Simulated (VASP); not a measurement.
# Si5N (I-4m2) in VASP: single point with PBE

Aim: the single point of Si5N with PBE.

All numbers are computed with VASP 6.6.1; they aren't measurements. Logs are shortened: lines on timing, memory, paths and dates and some standing lists are left out, and cuts for length are marked.

### Step 1. The cell of the first run

Symmetry: I-4m2, No. 119, tetragonal system. Conventional cell: a = 6.278 Å, b = 6.278 Å, c = 6.114 Å, α = 90.00°, β = 90.00°, γ = 90.00°. Within 2.6 Å of Si (site symmetry m) lie 1 N at 1.99 Å and 3 Si at 2.29 to 2.37 Å. Si (site symmetry -4m2) has 4 Si at 2.29 Å and 2 N at 3.06 Å within 3.1 Å. N (site symmetry -4m2) has 4 Si at 1.99 Å within 2.6 Å.

The cell was generated, and may not be a known phase.

### Step 2. Single point, PBE

Input file INCAR:

```
SYSTEM = Si5N
ALGO = Normal
EDIFF = 1E-6
ENCUT = 600
GGA = PE
GGA_COMPAT = .FALSE.
ISIF = 2
ISMEAR = 0
LASPH = .TRUE.
LCHARG = .FALSE.
LREAL = .FALSE.
LWAVE = .FALSE.
NBANDS = 22
NELM = 120
PREC = Accurate
SIGMA = 0.2
```

Input file KPOINTS:

```
k-points
0
G
  4 4 4
  0 0 0
```

Input file POSCAR:

```
Si5N
1.0
   -3.1388596539      3.1388596539      3.0571306793
    3.1388596539     -3.1388596539      3.0571306793
    3.1388596539      3.1388596539     -3.0571306793
Si N
5 1
Direct
   -0.0343126284      0.2279971411      0.2623097695
   -0.0343126284      0.7033776021      0.7376902305
    0.7720028589      1.0343126284      0.7376902305
    0.2966223979      1.0343126284      0.2623097695
    0.2500000000      0.7500000000      0.5000000000
    0.7500000000      0.2500000000      0.5000000000
```

Potentials or basis: VASP PAW PBE potentials, release 64 (Si, N).

The run is started by

```sh
$ cat potpaw_PBE.64/Si/POTCAR potpaw_PBE.64/N/POTCAR > POTCAR
$ mpirun -np 1 vasp_std > vasp.out
```

OUTCAR:

```text
SYSTEM = Si5N
   EDIFF = 1E-6
   ENCUT = 600
   GGA = PE
   ISIF = 2
   ISMEAR = 0
   LASPH = .TRUE.
   LREAL = .FALSE.
   NELM = 120
   PREC = Accurate

 ion  position               nearest neighbor table
   1  0.966  0.228  0.262-   6 1.99   5 2.29   4 2.37   3 2.37   2 2.98
   2  0.966  0.703  0.738-   6 1.99   5 2.29   4 2.37   3 2.37   1 2.98
   3  0.772  0.034  0.738-   6 1.99   5 2.29   1 2.37   2 2.37   4 2.98
   4  0.297  0.034  0.262-   6 1.99   5 2.29   1 2.37   2 2.37   3 2.98
   5  0.250  0.750  0.500-   2 2.29   4 2.29   3 2.29   1 2.29
   6  0.750  0.250  0.500-   1 1.99   2 1.99   3 1.99   4 1.99

  LATTYP: Found a body centered tetragonal cell.
 ALAT       =     6.2777193078
 C/A-ratio  =     0.9739622081

  Lattice vectors:

 A1 = (  -3.1388596539,   3.1388596539,   3.0571306793)
 A2 = (   3.1388596539,  -3.1388596539,   3.0571306793)
 A3 = (   3.1388596539,   3.1388596539,  -3.0571306793)

Analysis of symmetry for initial positions (statically):
=====================================================================
 Subroutine PRICEL returns:
 Original cell was already a primitive cell.

 Routine SETGRP: Setting up the symmetry group for a
 body centered tetragonal supercell.

 Subroutine GETGRP returns: Found  8 space group operations
 (whereof  8 operations were pure point group operations)
 out of a pool of 16 trial point group operations.

The static configuration has the point symmetry D_2d.

Analysis of symmetry for dynamics (positions and initial velocities):
=====================================================================
 Subroutine PRICEL returns:
 Original cell was already a primitive cell.

 Routine SETGRP: Setting up the symmetry group for a
 body centered tetragonal supercell.

 Subroutine GETGRP returns: Found  8 space group operations
 (whereof  8 operations were pure point group operations)
 out of a pool of 16 trial point group operations.

The dynamic configuration has the point symmetry D_2d.

 Subroutine INISYM returns: Found  8 space group operations
 (whereof  8 operations are pure point group operations),
 and found     1 'primitive' translations

----------------------------------------------------------------------------------------

                                     Primitive cell

  volume of cell :     120.4808

  direct lattice vectors                    reciprocal lattice vectors
    -3.138859654  3.138859654  3.057130679     0.000000000  0.159293519  0.163552053
     3.138859654 -3.138859654  3.057130679     0.159293519  0.000000000  0.163552053
     3.138859654  3.138859654 -3.057130679     0.159293519  0.159293519  0.000000000

  length of vectors
     5.389891265  5.389891265  5.389891265     0.228306153  0.228306153  0.225275055

  position of ions in fractional coordinates (direct lattice)
     0.965687372  0.227997141  0.262309769
     0.965687372  0.703377602  0.737690231
     0.772002859  0.034312628  0.737690231
     0.296622398  0.034312628  0.262309769
     0.250000000  0.750000000  0.500000000
     0.750000000  0.250000000  0.500000000

  ion indices of the primitive-cell ions
   primitive index   ion index
                 1           1
                 2           2
                 3           3
                 4           4
                 5           5
                 6           6

----------------------------------------------------------------------------------------

 KPOINTS: k-points

Automatic generation of k-mesh.
 Grid dimensions read from file:
 generate k-points for:    4    4    4

 Generating k-lattice:

  Cartesian coordinates                     Fractional coordinates (reciprocal lattice)
     0.000000000  0.039823380  0.040888013     0.250000000  0.000000000  0.000000000
     0.039823380  0.000000000  0.040888013     0.000000000  0.250000000  0.000000000
     0.039823380  0.039823380  0.000000000     0.000000000  0.000000000  0.250000000

  Length of vectors
     0.057076538  0.057076538  0.056318764

  Shift w.r.t. Gamma in fractional coordinates (k-lattice)
     0.000000000  0.000000000  0.000000000

 Subroutine IBZKPT returns following result:
 ===========================================

 Found     13 irreducible k-points:

 Following reciprocal coordinates:
            Coordinates               Weight
  0.000000  0.000000  0.000000      1.000000
  0.250000  0.000000 -0.000000      8.000000
  0.500000  0.000000 -0.000000      4.000000
  0.250000  0.250000 -0.000000      8.000000
  0.500000  0.250000 -0.000000     16.000000
 -0.250000  0.250000  0.000000      4.000000
  0.500000  0.500000 -0.000000      2.000000
  0.250000  0.250000  0.250000      2.000000
 -0.250000  0.250000  0.250000      4.000000
  0.500000  0.500000  0.250000      4.000000
 -0.250000  0.500000  0.250000      8.000000
 -0.250000 -0.250000  0.250000      2.000000
  0.500000  0.500000  0.500000      1.000000
   k-points           NKPTS =     13   k-points in BZ     NKDIM =     13   number of bands    NBANDS=     22
   number of dos      NEDOS =    301   number of ions     NIONS =      6
   total plane-waves  NPLWV = 110592
   dimension x,y,z NGX =    48 NGY =   48 NGZ =   48
   dimension x,y,z NGXF=    96 NGYF=   96 NGZF=   96
   ions per type =               5   1
   NGX,Y,Z   is equivalent  to a cutoff of  14.81, 14.81, 14.81 a.u.
   NGXF,Y,Z  is equivalent  to a cutoff of  29.61, 29.61, 29.61 a.u.
 SYSTEM =  Si5N
   PREC   = accura    normal or accurate (medium, high low for compatibility)
   ISTART =      0    job   : 0-new  1-cont  2-samecut
   ICHARG =      2    charge: 1-file 2-atom 10-const
   ISPIN  =      1    spin polarized calculation?
   LNONCOLLINEAR =      F non collinear calculations
   LSORBIT =      F    spin-orbit coupling
   LASPH  =      T    aspherical Exc in radial PAW
   ENCUT  =  600.0 eV  44.10 Ry    6.64 a.u.  10.76 10.76 10.76*2*pi/ulx,y,z
   NELM   =    120;   NELMIN=  2; NELMDL= -5     # of ELM steps
   EDIFF  = 0.1E-05   stopping-criterion for ELM
   LREAL  =      F    real-space projection
[... 7 lines left out ...]
   TEBEG  =    0.0;   TEEND  =   0.0 temperature during run
   PSTRESS=    0.0 pullay stress
   NELECT =      25.0000    total number of electrons
   NUPDOWN=      -1.0000    fix difference up-down
   EMIN   =  10.00;   EMAX   =-10.00  energy-range for DOS
   EFERMI =   0.00;   METHOD = LEGACY
   ISMEAR =     0;   SIGMA  =   0.20  broadening in eV -4-tet -1-fermi 0-gaus
   EFERMI_NEDOS =   21; number of points for ismear=-14 and -15
   IALGO  =     38    algorithm
   IMIX   =      4    mixing-type and parameters
     AMIX     =   0.40;   BMIX     =  1.00
     AMIX_MAG =   1.60;   BMIX_MAG =  1.00
  volume/ion in A,a.u.               =      20.08       135.51
  Fermi-wavevector in a.u.,A,eV,Ry     =   0.969205  1.831532 12.780742  0.939358
  Thomas-Fermi vector in A             =   2.099238
   LORBIT       =      0    0 simple, 1 ext, 2 COOP (PROOUT), +10 PAW based schemes
   GGA     = PE    functional components
   LHFCALC =     F    Hartree Fock is set to
   AEXX    =    0.0000 exact exchange contribution
   IVDW    =     0    specifies the selected vdW correction
   LEPSILON=     F    determine dielectric tensor
   LRPA    =     F    only Hartree local field effects (RPA)
 non-spin polarized calculation
 Gauss-broadening in eV      SIGMA  =   0.20
  energy-cutoff  :      600.00
  volume of cell :      120.48
 maximum number of plane-waves:      4044
 NGX is ok and might be reduce to    48

 number of electron      25.0000000 magnetization

 Free energy of the ion-electron system (eV)
  ---------------------------------------------------
  ext. energy  EPLUGINS =         0.00000000
  ---------------------------------------------------
  free energy    TOTEN  =       -33.53324108 eV

  energy without entropy =      -33.48855618  energy(sigma->0) =      -33.51089863

 E-fermi :   4.8724     XC(G=0):  -8.8363

 val. band max:        4.7857913934   @ k =   0.0000   0.0000   0.0000
 cond. band min:       4.9217255184   @ k =  -0.2500   0.5000   0.2500
 fundamental gap:      0.1359341250
 Fermi energy:         4.8723638560

 k-point     1 :       0.0000    0.0000    0.0000
  band No.  band energies     occupation
      1     -11.5722      2.00000
      2      -5.7516      2.00000
      3      -3.7400      2.00000
      4      -2.5433      2.00000
      5      -2.5433      2.00000
      6      -1.9246      2.00000
[... 14 lines left out ...]
     21      11.3393      0.00000
     22      12.6210      0.00000

 k-point     2 :       0.2500    0.0000   -0.0000
  band No.  band energies     occupation
      1     -11.5159      2.00000
      2      -6.0221      2.00000
      3      -3.9635      2.00000
      4      -2.7966      2.00000
      5      -2.4572      2.00000
      6      -1.2032      2.00000
[... 14 lines left out ...]
     21      10.9388      0.00000
     22      11.5732      0.00000

 k-point     3 :       0.5000    0.0000   -0.0000
  band No.  band energies     occupation
      1     -11.4572      2.00000
      2      -6.2322      2.00000
      3      -4.3359      2.00000
      4      -3.0010      2.00000
      5      -1.7036      2.00000
      6      -0.6621      2.00000
[... 14 lines left out ...]
     21      10.3262      0.00000
     22      10.5741      0.00000
[... 201 lines left out ...]
 k-point    12 :      -0.2500   -0.2500    0.2500
  band No.  band energies     occupation
      1     -11.4665      2.00000
      2      -6.2993      2.00000
      3      -3.2711      2.00000
      4      -3.0724      2.00000
      5      -3.0724      2.00000
      6      -0.6905      2.00000
[... 14 lines left out ...]
     21      10.5233      0.00000
     22      10.9566      0.00000

 k-point    13 :       0.5000    0.5000    0.5000
  band No.  band energies     occupation
      1     -11.4197      2.00000
      2      -5.7380      2.00000
      3      -4.1713      2.00000
      4      -3.5487      2.00000
      5      -3.5487      2.00000
      6      -1.9052      2.00000
[... 14 lines left out ...]
     21       9.7742      0.00000
     22      10.0329      0.00000

------------------------ aborting loop because EDIFF is reached ----------------------------------------

  FORCE on cell =-STRESS in cart. coord.  units (eV):
  Direction    XX          YY          ZZ          XY          YZ          ZX
  --------------------------------------------------------------------------------------
  -------------------------------------------------------------------------------------
  Total       -0.2397380     -0.2397380     -0.3868205      0.0000000      0.0000000      0.0000000
  in kB       -3.1880838     -3.1880838     -5.1440155      0.0000000      0.0000000      0.0000000
  external PRESSURE =      -3.8400610 kB  Pullay stress =       0.0000000 kB

 VOLUME and BASIS-vectors are now :
 -----------------------------------------------------------------------------
  energy-cutoff  :      600.00
  volume of cell :      120.48
      direct lattice vectors                 reciprocal lattice vectors
    -3.138859654  3.138859654  3.057130679     0.000000000  0.159293519  0.163552053
     3.138859654 -3.138859654  3.057130679     0.159293519  0.000000000  0.163552053
     3.138859654  3.138859654 -3.057130679     0.159293519  0.159293519  0.000000000

 POSITION                                       TOTAL-FORCE (eV/Angst)
 -----------------------------------------------------------------------------------
     -1.49215      3.13886      2.84733         0.018961     -0.000000      0.031127
      1.49215      3.13886      2.84733        -0.018961     -0.000000      0.031127
      0.00000      4.63101      0.20980        -0.000000     -0.018961     -0.031127
      0.00000      1.64671      0.20980        -0.000000      0.018961     -0.031127
      3.13886     -0.00000      1.52857        -0.000000     -0.000000      0.000000
     -0.00000      3.13886      1.52857        -0.000000     -0.000000      0.000000
 -----------------------------------------------------------------------------------
    total drift:                                0.000000     -0.000000      0.000000

  FREE ENERGIE OF THE ION-ELECTRON SYSTEM (eV)
  ---------------------------------------------------
  free  energy   TOTEN  =       -33.5332410770 eV

  energy  without entropy=      -33.4885561779  energy(sigma->0) =      -33.51089863
```

Run time: 43 s. Hardware: 1 thread of Intel Xeon 8481C, shared host; peak memory 0.31 GiB.

What came out:

- Free energy: -33.5332 eV
- Pressure: -0.4 GPa
- Largest force: 0.036 eV/Å
- Band gap on the k mesh: zero (an odd number of electrons rules out a gap without spin polarisation)

Forces in eV/Å, atoms in the order of the input:
```
Si   0.019  0.000  0.031
Si  -0.019  0.000  0.031
Si   0.000 -0.019 -0.031
Si   0.000  0.019 -0.031
Si   0.000  0.000  0.000
N    0.000  0.000  0.000
```

Stress tensor (GPa, compression positive):
```
-0.32  0.00  0.00
 0.00 -0.32  0.00
 0.00  0.00 -0.51
```

Levels at points of the mesh, in eV from the Fermi level:
| k point | band 10 | band 11 | band 12 | band 13 | band 14 | band 15 | band 16 | band 17 |
| --- | --- | --- | --- | --- | --- | --- | --- | --- |
| (0.00, 0.00, 0.00) | -2.51 | -1.98 | -1.98 | -0.09 | 1.43 | 2.56 | 2.56 | 3.17 |
| (0.50, 0.00, 0.00) | -2.25 | -2.17 | -0.19 | -0.18 | 1.70 | 2.46 | 2.93 | 3.57 |
| (0.50, 0.50, 0.00) | -2.83 | -1.42 | -1.17 | 0.60 | 0.97 | 2.46 | 2.69 | 3.19 |
| (0.50, 0.50, 0.50) | -1.76 | -1.45 | 0.39 | 0.39 | 0.93 | 0.93 | 2.89 | 3.56 |

Caveat: an odd number of electrons without spin polarisation forces a metal; a magnetic or distorted state may lie lower.

The gap in the log of VASP goes by the Fermi energy; the results here count the filled bands.